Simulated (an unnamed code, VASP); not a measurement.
**Two plane-wave programs on Ni**

The input INCAR:

```
SYSTEM = Ni
PREC     = Accurate       ! precision mode
ENCUT    = 600            ! plane-wave cutoff, eV
EDIFF    = 1E-6           ! SCF threshold, eV
ISMEAR   = -1             ! smearing method
SIGMA    = 0.05           ! smearing width, eV
LREAL    = .FALSE.        ! projectors in reciprocal space
LASPH    = .TRUE.         ! aspherical terms in the spheres
NELM     = 150            ! most SCF steps
ALGO     = Normal         ! electronic algorithm
ISIF     = 3              ! what is computed and relaxed
LWAVE    = .FALSE.        ! write WAVECAR
LCHARG   = .FALSE.        ! write CHGCAR
ISPIN    = 2              ! spin polarisation
MAGMOM   = 1              ! initial moments
LORBIT   = 11             ! projections on sites
LMAXMIX  = 4              ! l up to which the mixer works
GGA      = PS             ! functional
IBRION   = 2              ! ionic algorithm
NSW      = 60             ! ionic steps
EDIFFG   = -0.005         ! ionic threshold
```

KPOINTS

```
regular mesh
0
G
  20 20 20
  0 0 0
```

The input POSCAR:

```
Ni
1.0
    0.0000000000      1.7619589070      1.7619589070
    1.7619589070      0.0000000000      1.7619589070
    1.7619589070      1.7619589070      0.0000000000
Ni
1
Direct
    0.0000000000      0.0000000000      0.0000000000
```

Input for the unnamed code:

```yaml
crystal:
  lattice:
    - [0.0, 1.761958907, 1.761958907]
    - [1.761958907, 0.0, 1.761958907]
    - [1.761958907, 1.761958907, 0.0]
  atoms:
    - { symbol: Ni, position: [0.0, 0.0, 0.0], spin: 1.0 }
magnetization:
  spin_polarized: true
kpoints:
  mp_grid: { grid: [20, 20, 20] }
scf:
  occupations: { method: fermi_dirac, width: 0.05 }
hamiltonian:
  xc: pbesol
  pseudopotentials: { kind: paw }
output:
  forces: true
  stress: true
relax:
  f_tol: 0.005
  max_steps: 40
  cell: {}
```

Alike in both runs: task relaxation of cell and atoms; functional PBEsol; k mesh 20 × 20 × 20; occupations fermi-dirac, width 0.05 eV; collinear spin.

|  | VASP | unnamed code |
| --- | --- | --- |
| version | VASP 6.6.1 | unnamed code |
| potentials or method | VASP PAW PBE potentials, release 64 (Ni) | PAW with the unnamed code's default frozen-core files, scalar-relativistic |
| plane-wave cutoff (eV) | 600 | 420 |
| valence electrons in the cell | 10 | 18 |

```tsv
	VASP	unnamed code	unnamed code less VASP
net moment per atom (μB)	0.62	0.63	+0.010
size of the moment on the site where the two differ most (μB)	0.63	0.67	+0.038
relaxed volume (Å³/atom)	10.38	10.38	+0.004
relaxed length of the cell vector where the two differ most in proportion (Å)	2.449	2.449	+0.0003
```

VASP's potentials were made for PBE, not for PBEsol. Site moments also hang on the region over which each program counts them. VASP's potentials hold 10 valence electrons a cell and the unnamed code's 18, so a difference there can come from the potentials and not from the codes.

How long it took:

|  | unnamed code | VASP |
| --- | --- | --- |
| wall time | 23 s | not given |
| run on | 1 thread | 1 core |
| processor | AMD EPYC 7R43 (Zen 3) | virtual AMD Turin |
| launch command | `dft run input.yaml --threads 1 --pin off --max-ram 3072MiB --backend cpu --events-out ev --progress --plain --runs-dir out` | `mpirun -np 1 vasp_std > vasp.out` |

Each time is that of a single run on a host shared with other jobs, which can slow it. The unnamed code's time covers its whole relaxation, of 5 steps. The unnamed code was a development build.
